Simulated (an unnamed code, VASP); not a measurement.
# CuAu in VASP and in the unnamed code

INCAR

```
SYSTEM = CuAu
ALGO = Fast
EDIFF = 1E-7
ENCUT = 520
GGA = PS
ISIF = 2
ISMEAR = 0
LASPH = .True.
LCHARG = .False.
LREAL = .False.
LWAVE = .False.
NBANDS = 18
NELM = 100
PREC = Accurate
SIGMA = 0.15
```

File KPOINTS:

```
k-points
0
Gamma
  18 18 14
  0 0 0
```

The input POSCAR:

```
CuAu
1.0
    2.8560000000      0.0000000000      0.0000000000
    0.0000000000      2.8560000000      0.0000000000
    0.0000000000      0.0000000000      3.6700000000
Cu Au
1 1
Direct
    0.5000000000      0.5000000000      0.5000000000
    0.0000000000      0.0000000000      0.0000000000
```

Input for the unnamed code:

```yaml
crystal:
  lattice:
    - [2.856, 0.0, 0.0]
    - [0.0, 2.856, 0.0]
    - [0.0, 0.0, 3.67]
  atoms:
    - { symbol: Cu, position: [0.5, 0.5, 0.5] }
    - { symbol: Au, position: [0.0, 0.0, 0.0] }
basis:
  ecutwfc: 420
kpoints:
  mp_grid: { grid: [18, 18, 14] }
hamiltonian:
  xc: pbesol
scf:
  occupations: { method: gaussian, width: 0.15 }
output:
  forces: true
  stress: true
  eigenvalues: true
```

Change from the starting cell: strain +0.0200 x Voigt [1, 1, 0, 0, 0, 0], atoms carried along.

Alike in both runs: task single point; functional PBEsol; k mesh 18 × 18 × 14; occupations gaussian, width 0.15 eV; no spin polarisation.

```csv
,VASP,unnamed code
version,VASP 6.6.1,unnamed code
potentials or method,"VASP PAW PBE potentials, release 64 (Cu, Au)","scalar-relativistic, plane waves, PAW"
plane-wave cutoff (eV),520,420
valence electrons in the cell,22,38
```

The unnamed code gave:

| Quantity | Value |
| --- | --- |
| gap on the k mesh at the Fermi level (eV) | none |
| pressure (GPa) | -7.7 |

Problem. What did VASP give for the same quantities?

Solution. gap on the k mesh at the Fermi level (eV): none; pressure (GPa): -7.5.

VASP's potentials were made for PBE, not for PBEsol. A gap of «none» marks a metal or a gap that the smearing closes. VASP's potentials hold 22 valence electrons a cell and the unnamed code's 38, so a difference there can come from the potentials and not from the codes.

Spin-orbit coupling is off throughout.

Time and hardware:

- unnamed code: 12 s of wall time on 1 thread of an Arm Neoverse V2, started by `dft run input.yaml --threads 1 --pin off --max-ram 2560MiB --backend cpu --events-out ev --progress --plain --runs-dir out`.

Each run was timed once on a host shared with other jobs, which can slow it. A time includes anything else that the run computed. The unnamed code was a development build. These times show the scale of the cost.
